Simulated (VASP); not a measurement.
# AcSiAg (P-6m2) in VASP: a series of runs

Runs on AcSiAg. Level: PBEsol. Tasks: single point, relaxation of shape and atoms at fixed volume.

Everything below comes from runs of VASP 6.6.1. Logs are shortened: lines on timing, memory, paths and dates and some standing lists are left out, and cuts for length are marked.

## Step 1: The cell of the first run

Symmetry: P-6m2, No. 187, hexagonal system. The conventional cell has a = 4.417 Å, b = 4.417 Å, c = 4.378 Å, α = 90.00°, β = 90.00°, γ = 120.00°. Within 4.5 Å of Ac (site symmetry -6m2) lie 6 Si at 3.36 Å and 6 Ag at 3.36 Å and 8 Ac at 4.38 to 4.42 Å. Within 3.4 Å of Ag (site symmetry -6m2) lie 3 Si at 2.55 Å and 6 Ac at 3.36 Å. Si (site symmetry -6m2) has 3 Ag at 2.55 Å and 6 Ac at 3.36 Å within 3.4 Å.

## Step 2: Single point, PBEsol

The input, INCAR:

```
PREC = Accurate
ENCUT = 520
EDIFF = 1E-7
ISMEAR = 0
SIGMA = 0.05
LREAL = False
LASPH = True
NELM = 100
ALGO = Normal
ISIF = 2
LWAVE = False
LCHARG = False
GGA = PS
NBANDS = 20
```

The input, KPOINTS:

```
regular mesh
0
Gamma
  8 8 8
```

The input, POSCAR:

```
AcSiAg
1.0
    4.4165277001      0.0000000000      0.0000000000
   -2.2082638501      3.8248251848      0.0000000000
    0.0000000000      0.0000000000      4.3777021370
Ac Ag Si
1 1 1
Direct
    0.0000000000      0.0000000000      0.0000000000
    0.6666666667      0.3333333333      0.5000000000
    0.3333333333      0.6666666667      0.5000000000
```

Potentials or basis: VASP PAW PBE potentials, release 64 (Ac, Ag, Si).

Run with:

```
cat potpaw_PBE.64/Ac/POTCAR potpaw_PBE.64/Ag/POTCAR potpaw_PBE.64/Si/POTCAR > POTCAR
mpirun -np 1 vasp_std > vasp.out
```

OUTCAR:

```text
PREC = Accurate
   ENCUT = 520
   EDIFF = 1E-7
   ISMEAR = 0
   LREAL = False
   LASPH = True
   NELM = 100
   ISIF = 2
   GGA = PS

 ion  position               nearest neighbor table
   1  0.000  0.000  0.000-   2 3.36   3 3.36   2 3.36   3 3.36   2 3.36   2 3.36   3 3.36   3 3.36
                             2 3.36   2 3.36   3 3.36   3 3.36
   2  0.667  0.333  0.500-   3 2.55   3 2.55   3 2.55   1 3.36   1 3.36   1 3.36   1 3.36   1 3.36
                             1 3.36
   3  0.333  0.667  0.500-   2 2.55   2 2.55   2 2.55   1 3.36   1 3.36   1 3.36   1 3.36   1 3.36
                             1 3.36

  LATTYP: Found a hexagonal cell.
 ALAT       =     4.4165277001
 C/A-ratio  =     0.9912090299

  Lattice vectors:

 A1 = (   4.4165277001,   0.0000000000,   0.0000000000)
 A2 = (  -2.2082638501,   3.8248251848,   0.0000000000)
 A3 = (   0.0000000000,   0.0000000000,   4.3777021370)

Analysis of symmetry for initial positions (statically):
=====================================================================
 Subroutine PRICEL returns:
 Original cell was already a primitive cell.

 Routine SETGRP: Setting up the symmetry group for a
 hexagonal supercell.

 Subroutine GETGRP returns: Found 12 space group operations
 (whereof 12 operations were pure point group operations)
 out of a pool of 24 trial point group operations.

The static configuration has the point symmetry D_3h.

Analysis of symmetry for dynamics (positions and initial velocities):
=====================================================================
 Subroutine PRICEL returns:
 Original cell was already a primitive cell.

 Routine SETGRP: Setting up the symmetry group for a
 hexagonal supercell.

 Subroutine GETGRP returns: Found 12 space group operations
 (whereof 12 operations were pure point group operations)
 out of a pool of 24 trial point group operations.

The dynamic configuration has the point symmetry D_3h.

 Subroutine INISYM returns: Found 12 space group operations
 (whereof 12 operations are pure point group operations),
 and found     1 'primitive' translations

----------------------------------------------------------------------------------------

                                     Primitive cell

  volume of cell :      73.9501

  direct lattice vectors                    reciprocal lattice vectors
     4.416527700  0.000000000  0.000000000     0.226422219  0.130724929  0.000000000
    -2.208263850  3.824825185  0.000000000     0.000000000  0.261449858  0.000000000
     0.000000000  0.000000000  4.377702137     0.000000000  0.000000000  0.228430343

  length of vectors
     4.416527700  4.416527700  4.377702137     0.261449858  0.261449858  0.228430343

  position of ions in fractional coordinates (direct lattice)
     0.000000000  0.000000000  0.000000000
     0.666666667  0.333333333  0.500000000
     0.333333333  0.666666667  0.500000000

  ion indices of the primitive-cell ions
   primitive index   ion index
                 1           1
                 2           2
                 3           3

----------------------------------------------------------------------------------------

 KPOINTS: regular mesh

Automatic generation of k-mesh.
 Grid dimensions read from file:
 generate k-points for:    8    8    8

 Generating k-lattice:

  Cartesian coordinates                     Fractional coordinates (reciprocal lattice)
     0.028302777  0.016340616  0.000000000     0.125000000  0.000000000  0.000000000
     0.000000000  0.032681232  0.000000000     0.000000000  0.125000000  0.000000000
     0.000000000  0.000000000  0.028553793     0.000000000  0.000000000  0.125000000

  Length of vectors
     0.032681232  0.032681232  0.028553793

  Shift w.r.t. Gamma in fractional coordinates (k-lattice)
     0.000000000  0.000000000  0.000000000

 Subroutine IBZKPT returns following result:
 ===========================================

 Found     50 irreducible k-points:

 Following reciprocal coordinates:
            Coordinates               Weight
  0.000000  0.000000  0.000000      1.000000
  0.125000 -0.000000  0.000000      6.000000
  0.250000 -0.000000  0.000000      6.000000
  0.375000 -0.000000  0.000000      6.000000
  0.500000 -0.000000  0.000000      3.000000
  0.125000  0.125000  0.000000      6.000000
[... 16 lines left out ...]
  0.250000 -0.000000  0.250000     12.000000
  0.375000 -0.000000  0.250000     12.000000
 [... further k-points ...]
   k-points           NKPTS =     50   k-points in BZ     NKDIM =     50   number of bands    NBANDS=     20
   number of dos      NEDOS =    301   number of ions     NIONS =      3
   total plane-waves  NPLWV =  46656
   dimension x,y,z NGX =    36 NGY =   36 NGZ =   36
   dimension x,y,z NGXF=    72 NGYF=   72 NGZF=   72
   ions per type =               1   1   1
   NGX,Y,Z   is equivalent  to a cutoff of  13.55, 13.55, 13.67 a.u.
   NGXF,Y,Z  is equivalent  to a cutoff of  27.10, 27.10, 27.34 a.u.
[... 41 lines left out ...]
 non-spin polarized calculation
 Gauss-broadening in eV      SIGMA  =   0.05
  energy-cutoff  :      520.00
  volume of cell :       73.95
 maximum number of plane-waves:      2027
 NGX is ok and might be reduce to    36
   NGX = 17   NGY = 17   NGZ = 17

 number of electron      26.0000004 magnetization

 Free energy of the ion-electron system (eV)
  ---------------------------------------------------
  ext. energy  EPLUGINS =         0.00000000
  ---------------------------------------------------
  free energy    TOTEN  =       -15.10249220 eV

  energy without entropy =      -15.10070583  energy(sigma->0) =      -15.10159902

 E-fermi :   7.2999     XC(G=0): -10.6332

 val. band max:        7.2699866423   @ k =   0.3750  -0.0000   0.5000
 cond. band min:       7.3304040810   @ k =   0.0000   0.0000   0.0000
 fundamental gap:      0.0604174387
 Fermi energy:         7.2998685298

 k-point     1 :       0.0000    0.0000    0.0000
  band No.  band energies     occupation
      1     -27.6944      2.00000
      2      -7.4150      2.00000
      3      -7.3330      2.00000
      4      -7.3330      2.00000
      5      -1.5654      2.00000
      6       1.5989      2.00000
[... 12 lines left out ...]
     19      11.0245      0.00000
     20      12.0425      0.00000

 k-point     2 :       0.1250   -0.0000    0.0000
  band No.  band energies     occupation
      1     -27.6918      2.00000
      2      -7.4241      2.00000
      3      -7.4062      2.00000
      4      -7.3494      2.00000
      5      -1.3654      2.00000
      6       1.5550      2.00000
[... 12 lines left out ...]
     19      11.3244      0.00000
     20      12.3159      0.00000

 k-point     3 :       0.2500   -0.0000    0.0000
  band No.  band energies     occupation
      1     -27.6854      2.00000
      2      -7.6283      2.00000
      3      -7.3885      2.00000
      4      -7.3846      2.00000
      5      -0.8727      2.00000
      6       1.5004      2.00000
[... 12 lines left out ...]
     19      11.0402      0.00000
     20      12.4654      0.00000

 k-point     4 :       0.3750   -0.0000    0.0000
  band No.  band energies     occupation
      1     -27.6790      2.00000
      2      -7.8143      2.00000
      3      -7.4270      2.00000
      4      -7.3627      2.00000
      5      -0.3752      2.00000
      6       1.6407      2.00000
[... 12 lines left out ...]
     19      11.8892      0.00000
     20      12.7736      0.00000

 k-point     5 :       0.5000   -0.0000    0.0000
  band No.  band energies     occupation
      1     -27.6763      2.00000
      2      -7.8870      2.00000
      3      -7.4427      2.00000
      4      -7.3536      2.00000
      5      -0.1845      2.00000
      6       1.9009      2.00000
[... 12 lines left out ...]
     19      11.9803      0.00000
     20      12.0898      0.00000
[... 353 lines left out ...]
      6       1.5174      2.00000
[... 12 lines left out ...]
     19      10.8937      0.00000
     20      12.3922      0.00000

 k-point    22 :       0.1250   -0.0000    0.2500
  band No.  band energies     occupation
      1     -27.6863      2.00000
      2      -7.6803      2.00000
      3      -7.3915      2.00000
      4      -7.3289      2.00000
      5      -0.8247      2.00000
      6       1.5388      2.00000
[... 12 lines left out ...]
     19      11.3235      0.00000
     20      12.2946      0.00000

 k-point    23 :       0.2500   -0.0000    0.2500
  band No.  band energies     occupation
      1     -27.6801      2.00000
      2      -7.6467      2.00000
      3      -7.5615      2.00000
      4      -7.3699      2.00000
      5      -0.6038      2.00000
      6       1.6237      2.00000
[... 12 lines left out ...]
     19      12.0372      0.00000
     20      12.0635      0.00000

 k-point    24 :       0.3750   -0.0000    0.2500
  band No.  band energies     occupation
      1     -27.6739      2.00000
      2      -7.7596      2.00000
      3      -7.5719      2.00000
      4      -7.4102      2.00000
      5      -0.3969      2.00000
      6       1.7876      2.00000
[... 12 lines left out ...]
     19      12.4112      0.00000
     20      12.6125      0.00000

 [... further k-points ...]
[... 5 lines left out ...]
  --------------------------------------------------------------------------------------
  -------------------------------------------------------------------------------------
  Total        0.0886558      0.0886558      0.0685776     -0.0000000      0.0000000      0.0000000
  in kB        1.9207854      1.9207854      1.4857781     -0.0000000      0.0000000      0.0000000
  external PRESSURE =       1.7757830 kB  Pullay stress =       0.0000000 kB

 VOLUME and BASIS-vectors are now :
 -----------------------------------------------------------------------------
  energy-cutoff  :      520.00
  volume of cell :       73.95
      direct lattice vectors                 reciprocal lattice vectors
     4.416527700  0.000000000  0.000000000     0.226422219  0.130724929  0.000000000
    -2.208263850  3.824825185  0.000000000     0.000000000  0.261449858  0.000000000
     0.000000000  0.000000000  4.377702137     0.000000000  0.000000000  0.228430343

 POSITION                                       TOTAL-FORCE (eV/Angst)
 -----------------------------------------------------------------------------------
      0.00000      0.00000      0.00000         0.000000     -0.000000      0.000000
      2.20826      1.27494      2.18885        -0.000000      0.000000      0.000000
     -0.00000      2.54988      2.18885         0.000000     -0.000000      0.000000
 -----------------------------------------------------------------------------------
    total drift:                               -0.000000      0.000000      0.000000

  FREE ENERGIE OF THE ION-ELECTRON SYSTEM (eV)
  ---------------------------------------------------
  free  energy   TOTEN  =       -15.1024922043 eV

  energy  without entropy=      -15.1007058305  energy(sigma->0) =      -15.10159902
```

Wall time 1.8 min (1 thread of Intel Xeon Platinum 8488C (Sapphire Rapids), shared host); peak memory 0.27 GiB.

What came out:

| Property | Result |
| --- | --- |
| Free energy | -15.1025 eV |
| Pressure | 0.2 GPa |
| Band gap on the k mesh | zero (bands 13 and 14 overlap by 1.17 eV) |

Levels at points of the mesh, in eV from the Fermi level:
```
           k point  band 9  band 10  band 11  band 12  band 13  band 14  band 15  band 16  band 17  band 18
(0.00, 0.00, 0.00)   -5.18    -5.18    -0.27    -0.27     0.03     0.06     1.23     3.72     3.72     3.72
(0.50, 0.00, 0.00)   -5.24    -5.08    -4.00    -0.59    -0.50    -0.09     2.70     3.62     3.63     4.34
(0.00, 0.00, 0.50)   -5.23    -4.62    -3.88     1.01     1.01     1.71     1.71     2.09     2.09     2.30
(0.50, 0.00, 0.50)   -5.09    -4.53    -3.19    -1.82    -1.54     0.25     2.97     4.49     4.95     5.15
```

Caveat: the PAW data sets were made with another functional, which shifts forces and pressure a little; spin-orbit coupling is left out, which moves the levels of the heavy elements.

## Step 3: Relaxation of shape and atoms at fixed volume, PBEsol

The input, INCAR:

```
SYSTEM = AcSiAg
PREC = Accurate ; ENCUT = 600
EDIFF = 1E-7 ; ISMEAR = 0
SIGMA = 0.05 ; LREAL = .False.
LASPH = .True. ; NELM = 100
ALGO = Normal ; ISIF = 4
LWAVE = .False. ; LCHARG = .False.
GGA = PS ; IBRION = 2
NSW = 60 ; EDIFFG = -0.01
```

The input, KPOINTS:

```
Automatic mesh
0
Gamma
  8 8 8
  0 0 0
```

The input, POSCAR:

```
AcSiAg
1.0
    4.4194303550      0.0000000000      0.0000000000
   -2.2097151775      3.8273389577      0.0000000000
    0.0000000000      0.0000000000      4.3719535293
Ac Ag Si
1 1 1
Direct
    0.0000000000      0.0000000000      0.0000000000
    0.6666666667      0.3333333333      0.5000000000
    0.3333333333      0.6666666667      0.5000000000
```

Potentials or basis: VASP PAW PBE potentials, release 64 (Ac, Ag, Si).

Run with:

```
cat potpaw_PBE.64/Ac/POTCAR potpaw_PBE.64/Ag/POTCAR potpaw_PBE.64/Si/POTCAR > POTCAR
mpirun -np 1 vasp_std > vasp.out
```

Run time: 2.1 min. Hardware: 1 thread of Intel Xeon Platinum 8488C (Sapphire Rapids), shared host; peak memory 0.29 GiB.

Results (log left out):

```yaml
Free_energy: -15.1024 eV
Energy_gained_by_relaxing: 0.0 meV/atom
Ionic_steps: 2
Pressure_after_relaxing: 0.2 GPa
Band_gap_on_the_k_mesh: zero (bands 13 and 14 overlap by 1.16 eV)
```

Final structure:
```cif
data_structure
_symmetry_space_group_name_H-M 'P 1'
_symmetry_Int_Tables_number 1
_cell_length_a 4.4179
_cell_length_b 4.4179
_cell_length_c 4.3749
_cell_angle_alpha 90.000
_cell_angle_beta 90.000
_cell_angle_gamma 120.000
_cell_volume 73.95
loop_
_atom_site_label
_atom_site_type_symbol
_atom_site_fract_x
_atom_site_fract_y
_atom_site_fract_z
_atom_site_occupancy
Ac1 Ac 0.00000 0.00000 0.00000 1
Ag1 Ag 0.66667 0.33333 0.50000 1
Si1 Si 0.33333 0.66667 0.50000 1
```

Levels at points of the mesh, in eV from the Fermi level:
```
           k point  band 9  band 10  band 11  band 12  band 13  band 14  band 15  band 16  band 17
(0.00, 0.00, 0.00)   -5.18    -5.18    -0.27    -0.27     0.03     0.07     1.23     3.72     3.73
(0.50, 0.00, 0.00)   -5.24    -5.08    -4.00    -0.59    -0.50    -0.09     2.71     3.62     3.63
(0.00, 0.00, 0.50)   -5.23    -4.62    -3.87     1.00     1.00     1.71     1.71     2.09     2.09
(0.50, 0.00, 0.50)   -5.09    -4.53    -3.19    -1.82    -1.53     0.25     2.97     4.49     4.96
```

Caveat: the PAW data sets were made with another functional, which shifts forces and pressure a little; spin-orbit coupling is left out, which moves the levels of the heavy elements.

## Step 4: Single point, PBEsol

This run uses another cell than the first one, of 30.11 Å³/atom.

The input, INCAR:

```
SYSTEM = AcSiAg
PREC = Accurate ; ENCUT = 520
EDIFF = 1E-6 ; ISMEAR = 0
SIGMA = 0.05 ; LREAL = .False.
LASPH = .True. ; NELM = 100
ALGO = Normal ; ISIF = 2
LWAVE = .False. ; LCHARG = .True.
GGA = PS ; LELF = .True.
LVHAR = .True. ; NBANDS = 20
```

The input, KPOINTS:

```
regular mesh
0
Gamma
  6 6 4
  0 0 0
```

The input, POSCAR:

```
AcSiAg
1.0
    4.5921195101      0.0000000000      0.0000000000
   -2.2960597551      3.9768921529      0.0000000000
    0.0000000000      0.0000000000      4.9455152563
Ac Ag Si
1 1 1
Direct
    0.0000000000      0.0000000000      0.0000000000
    0.6666666667      0.3333333333      0.5000000000
    0.3333333333      0.6666666667      0.5000000000
```

Run with:

```
cat potpaw_PBE.64/Ac/POTCAR potpaw_PBE.64/Ag/POTCAR potpaw_PBE.64/Si/POTCAR > POTCAR
mpirun -np 1 vasp_std > vasp.out
```

Run time: 56 s. Hardware: 1 thread of Intel Xeon Platinum 8488C (Sapphire Rapids), shared host; peak memory 0.25 GiB.

The run converged. Its results:

```
Free energy            : -14.4732 eV
Pressure               : -9.5 GPa
Band gap on the k mesh : zero (bands 13 and 14 overlap by 1.16 eV)
```

Stress tensor (GPa, compression positive):
```
 -8.95   0.00   0.00
  0.00  -8.95   0.00
  0.00   0.00 -10.48
```

Levels at points of the mesh, in eV from the Fermi level:
```tsv
k point	band 10	band 11	band 12	band 13	band 14	band 15	band 16	band 17
(0.00, 0.00, 0.00)	-4.65	-0.49	-0.13	0.07	0.07	0.82	3.11	3.11
(0.50, 0.00, 0.00)	-4.57	-3.73	-0.83	-0.49	0.02	2.21	2.75	2.85
(0.00, 0.00, 0.50)	-4.32	-3.56	1.03	1.03	1.73	1.73	1.85	1.85
(0.50, 0.00, 0.50)	-4.25	-3.19	-1.34	-1.32	-0.06	2.42	3.37	4.03
```

Caveat: the cell stands under tension; the PAW data sets were made with another functional, which shifts forces and pressure a little; spin-orbit coupling is left out, which moves the levels of the heavy elements.

## Step 5: Single point, PBEsol (24.75 Å³/atom)

This run uses another cell than the first one, of 24.75 Å³/atom.

The input, INCAR:

```
SYSTEM = AcSiAg
  PREC = Accurate
  ENCUT = 520
  EDIFF = 1E-7
  ISMEAR = 0
  SIGMA = 0.05
  LREAL = .FALSE.
  LASPH = .TRUE.
  NELM = 100
  ALGO = Normal
  ISIF = 2
  LWAVE = .FALSE.
  LCHARG = .FALSE.
  GGA = PS
  NBANDS = 20
```

The input, KPOINTS:

```
regular mesh
0
G
  8 8 8
  0 0 0
```

The input, POSCAR:

```
AcSiAg
1.0
    4.4224085695      0.0000000000      0.0000000000
   -2.2112042848      3.8299181671      0.0000000000
    0.0000000000      0.0000000000      4.3835313078
Ac Ag Si
1 1 1
Direct
    0.0000000000      0.0000000000      0.0000000000
    0.6666666667      0.3333333333      0.5000000000
    0.3333333333      0.6666666667      0.5000000000
```

Run with:

```
cat potpaw_PBE.64/Ac/POTCAR potpaw_PBE.64/Ag/POTCAR potpaw_PBE.64/Si/POTCAR > POTCAR
mpirun -np 1 vasp_std > vasp.out
```

Wall time 2 min (1 thread of Intel Xeon Platinum 8488C (Sapphire Rapids), shared host); peak memory 0.27 GiB.

It converged, with:

```yaml
Free_energy: -15.1026 eV
Pressure: -0.1 GPa
Band_gap_on_the_k_mesh: zero (bands 13 and 14 overlap by 1.16 eV)
```

Levels at points of the mesh, in eV from the Fermi level:
| k point | band 11 | band 12 | band 13 | band 14 | band 15 | band 16 |
| --- | --- | --- | --- | --- | --- | --- |
| (0.00, 0.00, 0.00) | -0.27 | -0.27 | 0.04 | 0.06 | 1.22 | 3.71 |
| (0.50, 0.00, 0.00) | -3.99 | -0.59 | -0.51 | -0.09 | 2.70 | 3.61 |
| (0.00, 0.00, 0.50) | -3.87 | 1.00 | 1.00 | 1.71 | 1.71 | 2.08 |
| (0.50, 0.00, 0.50) | -3.19 | -1.81 | -1.53 | 0.25 | 2.96 | 4.48 |

Caveat: the PAW data sets were made with another functional, which shifts forces and pressure a little; spin-orbit coupling is left out, which moves the levels of the heavy elements.

## Step 6: Summary

```tsv
task	cell	k mesh	cutoff (eV)	gap on the mesh (eV)	pressure (GPa)
single point	a = 4.417, b = 4.417, c = 4.378 Å, angles 90.0, 90.0, 120.0°, 3 atoms	8 × 8 × 8	520	none	0.2
relaxation of shape and atoms at fixed volume	relaxed from a = 4.419, b = 4.419, c = 4.372 Å, angles 90.0, 90.0, 120.0°, 3 atoms	8 × 8 × 8	600	none	0.2
single point	a = 4.592, b = 4.592, c = 4.946 Å, angles 90.0, 90.0, 120.0°, 3 atoms	6 × 6 × 4	520	none	-9.5
single point	a = 4.422, b = 4.422, c = 4.384 Å, angles 90.0, 90.0, 120.0°, 3 atoms	8 × 8 × 8	520	none	-0.1
```

Alike in all rows: level PBEsol; potentials or basis VASP PAW PBE potentials, release 64 (Ac, Ag, Si); no spin polarisation; smearing gaussian 0.05 eV.

Caveats: the PAW data sets were made with another functional, which shifts forces and pressure a little; spin-orbit coupling is left out, which moves the levels of the heavy elements; the cell stands under tension (at least some runs).

Total energies depend on the potentials used, so only differences within one code and one set of settings carry meaning.

The gap in the log of VASP goes by the Fermi energy; the results here count the filled bands.